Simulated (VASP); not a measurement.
# SrTiO3 (Pm-3m) in VASP: electric field gradients with LDA

Aim: the electric field gradients of SrTiO3 with LDA.

Program: VASP 6.6.1. These are calculated values, not measurements. Logs are shortened: lines on timing, memory, paths and dates and some standing lists are left out, and cuts for length are marked.

## 1. The cell of the first run

It takes space group Pm-3m (No. 221, cubic). Conventional cell: a = 3.905 Å, b = 3.905 Å, c = 3.905 Å, α = 90.00°, β = 90.00°, γ = 90.00°. Within 3.6 Å of Sr (site symmetry m-3m) lie 12 O at 2.76 Å and 8 Ti at 3.38 Å. Within 2.6 Å of Ti (site symmetry m-3m) lie 6 O at 1.95 Å. Within 2.6 Å of O (site symmetry 4/mmm) lie 2 Ti at 1.95 Å.

## 2. Electric field gradients, LDA

The input, INCAR:

```
PREC = Accurate
ENCUT = 1000
EDIFF = 1E-8
ISMEAR = -1
SIGMA = 0.02
LREAL = F
LASPH = T
NELM = 120
ALGO = Normal
ISIF = 2
LWAVE = F
LCHARG = F
LEFG = T
NBANDS = 28
GGA_COMPAT = F
```

The input, KPOINTS:

```
regular mesh
0
Gamma
  8 8 8
```

The input, POSCAR:

```
SrTiO3
1.0
    3.9050000000      0.0000000000      0.0000000000
    0.0000000000      3.9050000000      0.0000000000
    0.0000000000      0.0000000000      3.9050000000
Sr Ti O
1 1 3
Direct
    0.0000000000      0.0000000000      0.0000000000
    0.5000000000      0.5000000000      0.5000000000
    0.0000000000      0.5000000000      0.5000000000
    0.5000000000      0.0000000000      0.5000000000
    0.5000000000      0.5000000000      0.0000000000
```

Potentials or basis: VASP PAW LDA potentials, release 64 (Sr_sv, Ti_sv, O_h).

Launch:

```bash
cat potpaw_LDA.64/Sr_sv/POTCAR potpaw_LDA.64/Ti_sv/POTCAR potpaw_LDA.64/O_h/POTCAR > POTCAR
mpirun -np 1 vasp_std > vasp.out
```

OUTCAR:

```text
PREC = Accurate
   ENCUT = 1000
   EDIFF = 1E-8
   ISMEAR = -1
   LREAL = F
   LASPH = T
   NELM = 120
   ISIF = 2

 ion  position               nearest neighbor table
   1  0.000  0.000  0.000-   3 2.76   4 2.76   5 2.76   3 2.76   4 2.76   3 2.76   5 2.76   3 2.76
                             4 2.76   5 2.76   4 2.76   5 2.76   2 3.38   2 3.38   2 3.38   2 3.38
   2  0.500  0.500  0.500-   3 1.95   4 1.95   5 1.95   5 1.95   4 1.95   3 1.95   1 3.38   1 3.38
                             1 3.38   1 3.38   1 3.38   1 3.38   1 3.38   1 3.38
   3  0.000  0.500  0.500-   2 1.95   2 1.95   1 2.76   1 2.76   1 2.76   1 2.76
   4  0.500  0.000  0.500-   2 1.95   2 1.95   1 2.76   1 2.76   1 2.76   1 2.76
   5  0.500  0.500  0.000-   2 1.95   2 1.95   1 2.76   1 2.76   1 2.76   1 2.76

  LATTYP: Found a simple cubic cell.
 ALAT       =     3.9050000000

  Lattice vectors:

 A1 = (   3.9050000000,   0.0000000000,   0.0000000000)
 A2 = (   0.0000000000,   3.9050000000,   0.0000000000)
 A3 = (   0.0000000000,   0.0000000000,   3.9050000000)

Analysis of symmetry for initial positions (statically):
=====================================================================
 Subroutine PRICEL returns:
 Original cell was already a primitive cell.

 Routine SETGRP: Setting up the symmetry group for a
 simple cubic supercell.

 Subroutine GETGRP returns: Found 48 space group operations
 (whereof 48 operations were pure point group operations)
 out of a pool of 48 trial point group operations.

The static configuration has the point symmetry O_h .

Analysis of symmetry for dynamics (positions and initial velocities):
=====================================================================
 Subroutine PRICEL returns:
 Original cell was already a primitive cell.

 Routine SETGRP: Setting up the symmetry group for a
 simple cubic supercell.

 Subroutine GETGRP returns: Found 48 space group operations
 (whereof 48 operations were pure point group operations)
 out of a pool of 48 trial point group operations.

The dynamic configuration has the point symmetry O_h .

 Subroutine INISYM returns: Found 48 space group operations
 (whereof 48 operations are pure point group operations),
 and found     1 'primitive' translations

----------------------------------------------------------------------------------------

                                     Primitive cell

  volume of cell :      59.5474

  direct lattice vectors                    reciprocal lattice vectors
     3.905000000  0.000000000  0.000000000     0.256081946  0.000000000  0.000000000
     0.000000000  3.905000000  0.000000000     0.000000000  0.256081946  0.000000000
     0.000000000  0.000000000  3.905000000     0.000000000  0.000000000  0.256081946

  length of vectors
     3.905000000  3.905000000  3.905000000     0.256081946  0.256081946  0.256081946

  position of ions in fractional coordinates (direct lattice)
     0.000000000  0.000000000  0.000000000
     0.500000000  0.500000000  0.500000000
     0.000000000  0.500000000  0.500000000
     0.500000000  0.000000000  0.500000000
     0.500000000  0.500000000  0.000000000

  ion indices of the primitive-cell ions
   primitive index   ion index
                 1           1
                 2           2
                 3           3
                 4           4
                 5           5

----------------------------------------------------------------------------------------

 KPOINTS: regular mesh

Automatic generation of k-mesh.
 Grid dimensions read from file:
 generate k-points for:    8    8    8

 Generating k-lattice:
[... 43 lines left out ...]
 [... further k-points ...]
   k-points           NKPTS =     35   k-points in BZ     NKDIM =     35   number of bands    NBANDS=     28
   number of dos      NEDOS =    301   number of ions     NIONS =      5
   total plane-waves  NPLWV =  64000
   dimension x,y,z NGX =    40 NGY =   40 NGZ =   40
   dimension x,y,z NGXF=    80 NGYF=   80 NGZF=   80
   ions per type =               1   1   3
   NGX,Y,Z   is equivalent  to a cutoff of  17.03, 17.03, 17.03 a.u.
   NGXF,Y,Z  is equivalent  to a cutoff of  34.06, 34.06, 34.06 a.u.
 SYSTEM =  unknown system
   PREC   = accura    normal or accurate (medium, high low for compatibility)
   ISTART =      0    job   : 0-new  1-cont  2-samecut
   ICHARG =      2    charge: 1-file 2-atom 10-const
   ISPIN  =      1    spin polarized calculation?
   LNONCOLLINEAR =      F non collinear calculations
   LSORBIT =      F    spin-orbit coupling
   LASPH  =      T    aspherical Exc in radial PAW
   ENCUT  = 1000.0 eV  73.50 Ry    8.57 a.u.  10.07 10.07 10.07*2*pi/ulx,y,z
   NELM   =    120;   NELMIN=  2; NELMDL= -5     # of ELM steps
   EDIFF  = 0.1E-07   stopping-criterion for ELM
   LREAL  =      F    real-space projection
   EDIFFG = 0.1E-06   stopping-criterion for IOM
   NSW    =      0    number of steps for IOM
   IBRION =     -1    ionic relax: 0-MD 1-quasi-New 2-CG
   NFREE  =      0    steps in history (QN), initial steepest desc. (CG)
   ISIF   =      2    stress and relaxation
   ISYM   =      2    0-nonsym 1-usesym 2-fastsym
   POTIM  = 0.5000    time-step for ionic-motion
   TEBEG  =    0.0;   TEEND  =   0.0 temperature during run
   PSTRESS=    0.0 pullay stress
   NELECT =      40.0000    total number of electrons
   NUPDOWN=      -1.0000    fix difference up-down
   EMIN   =  10.00;   EMAX   =-10.00  energy-range for DOS
   EFERMI =   0.00;   METHOD = LEGACY
   ISMEAR =    -1;   SIGMA  =   0.02  broadening in eV -4-tet -1-fermi 0-gaus
   EFERMI_NEDOS =   21; number of points for ismear=-14 and -15
   IALGO  =     38    algorithm
   IMIX   =      4    mixing-type and parameters
     AMIX     =   0.40;   BMIX     =  1.00
     AMIX_MAG =   1.60;   BMIX_MAG =  1.00
  volume/ion in A,a.u.               =      11.91        80.37
  Fermi-wavevector in a.u.,A,eV,Ry     =   1.433751  2.709397 27.968714  2.055642
  Thomas-Fermi vector in A             =   2.553235
   LORBIT       =      0    0 simple, 1 ext, 2 COOP (PROOUT), +10 PAW based schemes
   GGA     = CA    functional components
   LHFCALC =     F    Hartree Fock is set to
   AEXX    =    0.0000 exact exchange contribution
   IVDW    =     0    specifies the selected vdW correction
   LEPSILON=     F    determine dielectric tensor
   LRPA    =     F    only Hartree local field effects (RPA)
 non-spin polarized calculation
  energy-cutoff  :     1000.00
  volume of cell :       59.55
 maximum number of plane-waves:      4337
   NGX = 21   NGY = 21   NGZ = 21

 number of electron      40.0000009 magnetization

 Free energy of the ion-electron system (eV)
  ---------------------------------------------------
  ext. energy  EPLUGINS =         0.00000000
  ---------------------------------------------------
  free energy    TOTEN  =       -44.16594267 eV

  energy without entropy =      -44.16594267  energy(sigma->0) =      -44.16594267

 E-fermi :   4.8557     XC(G=0): -11.8015

 val. band max:        4.2645282949   @ k =   0.5000   0.5000   0.5000
 cond. band min:       6.0203889044   @ k =   0.0000   0.0000   0.0000
 fundamental gap:      1.7558606095
 Fermi energy:         4.8556930359

 k-point     1 :       0.0000    0.0000    0.0000
  band No.  band energies     occupation
      1     -51.4589      2.00000
      2     -28.2236      2.00000
      3     -28.1106      2.00000
      4     -28.1106      2.00000
      5     -28.1106      2.00000
      6     -12.8626      2.00000
[... 733 lines left out ...]
     27      12.4032      0.00000
     28      12.9341      0.00000

 [... further k-points ...]
[... 5 lines left out ...]
  --------------------------------------------------------------------------------------
  -------------------------------------------------------------------------------------
  Total       -2.2837804     -2.2837804     -2.2837804      0.0000000      0.0000000      0.0000000
  in kB      -61.4471604    -61.4471604    -61.4471604      0.0000000      0.0000000      0.0000000
  external PRESSURE =     -61.4471604 kB  Pullay stress =       0.0000000 kB

 VOLUME and BASIS-vectors are now :
 -----------------------------------------------------------------------------
  energy-cutoff  :     1000.00
  volume of cell :       59.55
      direct lattice vectors                 reciprocal lattice vectors
     3.905000000  0.000000000  0.000000000     0.256081946  0.000000000  0.000000000
     0.000000000  3.905000000  0.000000000     0.000000000  0.256081946  0.000000000
     0.000000000  0.000000000  3.905000000     0.000000000  0.000000000  0.256081946

 POSITION                                       TOTAL-FORCE (eV/Angst)
 -----------------------------------------------------------------------------------
      0.00000      0.00000      0.00000         0.000000      0.000000      0.000000
      1.95250      1.95250      1.95250         0.000000      0.000000      0.000000
      0.00000      1.95250      1.95250         0.000000      0.000000      0.000000
      1.95250      0.00000      1.95250         0.000000      0.000000      0.000000
      1.95250      1.95250      0.00000         0.000000      0.000000      0.000000
 -----------------------------------------------------------------------------------
    total drift:                                0.000000      0.000000     -0.000000

  FREE ENERGIE OF THE ION-ELECTRON SYSTEM (eV)
  ---------------------------------------------------
  free  energy   TOTEN  =       -44.1659426745 eV

  energy  without entropy=      -44.1659426745  energy(sigma->0) =      -44.16594267

 Electric field gradients (V/A^2)
---------------------------------------------------------------------
 ion       V_xx      V_yy      V_zz      V_xy      V_xz      V_yz
---------------------------------------------------------------------
   1       0.000     0.000    -0.000     0.000     0.000    -0.000
   2       0.000     0.000     0.000    -0.000     0.000     0.000
   3       7.609    -3.804    -3.804     0.000    -0.000     0.000
   4      -3.804     7.609    -3.804     0.000     0.000     0.000
   5      -3.804    -3.804     7.609    -0.000     0.000     0.000
---------------------------------------------------------------------

 Electric field gradients after diagonalization (V/A^2)
 (convention: |V_zz| > |V_xx| > |V_yy|)
----------------------------------------------------------------------
 ion       V_xx      V_yy      V_zz     asymmetry (V_yy - V_xx)/ V_zz
----------------------------------------------------------------------
   1       0.000     0.000    -0.000       0.065
   2       0.000     0.000     0.000      -0.029
   3      -3.804    -3.804     7.609       0.000
   4      -3.804    -3.804     7.609       0.000
   5      -3.804    -3.804     7.609       0.000
----------------------------------------------------------------------

           NMR quadrupolar parameters

 Cq : quadrupolar parameter    Cq=e*Q*V_zz/h
 eta: asymmetry parameters     (V_yy - V_xx)/ V_zz
 Q  : nuclear electric quadrupole moment in mb (millibarn)
----------------------------------------------------------------------
 ion       Cq(MHz)       eta       Q (mb)
----------------------------------------------------------------------
   1      -0.000       0.065       1.000
   2       0.000      -0.029       1.000
   3       0.018       0.000       1.000
   4       0.018       0.000       1.000
   5       0.018       0.000       1.000
----------------------------------------------------------------------
```

Wall time 2.6 min (1 thread of AMD EPYC 7R13 (Zen 3), shared host); peak memory 0.27 GiB.

What came out:

```
Free energy                             : -44.1659 eV
Pressure                                : -6.1 GPa
Band gap on the k mesh                  : 1.76 eV (least direct gap 2.11 eV)
Largest electric field gradient by atom : Sr +0.0; Ti +0.0; O +7.6 V/Å²
```

Electric field gradients, principal values (V/Å²):
```
atom   least  middle  greatest (by size)
1 Sr   0.000   0.000               0.000
2 Ti   0.000   0.000               0.000
 3 O  -3.804  -3.804               7.609
 4 O  -3.804  -3.804               7.609
 5 O  -3.804  -3.804               7.609
```

Caveat: the cell stands under tension; without QUAD_EFG the Cq values of the log hold for a quadrupole moment of 1 mb, not for the nuclei.
